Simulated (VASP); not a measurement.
Write the native input for VASP 6.6.1 that does the following.

```yaml
Task: single point
Functional: PBE
Dispersion: D3(BJ)
Potentials_or_basis: VASP PAW PBE potentials, release 64 (P, Sb)
Cutoff: 400 eV
k_mesh: 9 × 9 × 1
Occupations: gaussian, width 0.05 eV
Spin: no spin polarisation
Dipole_correction: yes
Further_INCAR_settings: ALGO = Normal; EDIFF = 1e-06; NBANDS = 18; NELMDL = -8
```

The structure of SbP lies in POSCAR:

```
SbP
1.0
    3.6961359909      0.0000000000      0.0000000000
   -1.8480679954      3.2009476640      0.0000000000
    0.0000000000      0.0000000000     20.3851452595
P Sb
2 2
Direct
    0.3333333333      0.6666666667      0.2915148533
    0.5000000000      1.3333333333      0.5707658744
    0.6666666667      0.3333333333      0.2207489789
    0.8333333333      1.0000000000      0.5000000000
```

These files were run (other wordings do the same):

INCAR

```
SYSTEM = SbP
PREC = Accurate
ENCUT = 400
EDIFF = 1E-6
ISMEAR = 0
SIGMA = 0.05
LREAL = .False.
LASPH = .True.
NELM = 120
ALGO = Normal
ISIF = 2
LWAVE = .False.
LCHARG = .False.
LDIPOL = .True.
IDIPOL = 3
DIPOL = 0.5 0.5 0.396
GGA = PE
IVDW = 12
NBANDS = 18
GGA_COMPAT = .False.
NELMDL = -8
```

KPOINTS

```
Automatic mesh
0
Gamma
  9 9 1
  0 0 0
```

Potentials or basis: VASP PAW PBE potentials, release 64 (P, Sb).

Launch:

```console
$ cat potpaw_PBE.64/P/POTCAR potpaw_PBE.64/Sb/POTCAR > POTCAR
$ mpirun -np 1 vasp_std > vasp.out
```

Results of the run:

- Largest force: 0.129 eV/Å
- Band gap on the k mesh: 0.98 eV (least direct gap 1.49 eV)
- Dispersion energy per atom: -0.257 eV

Caveat: spin-orbit coupling is left out, which moves the levels of the heavy elements.

Wall time 3.2 min on 1 thread of Intel Xeon 8481C, with other jobs on the host, peak memory 0.32 GiB.
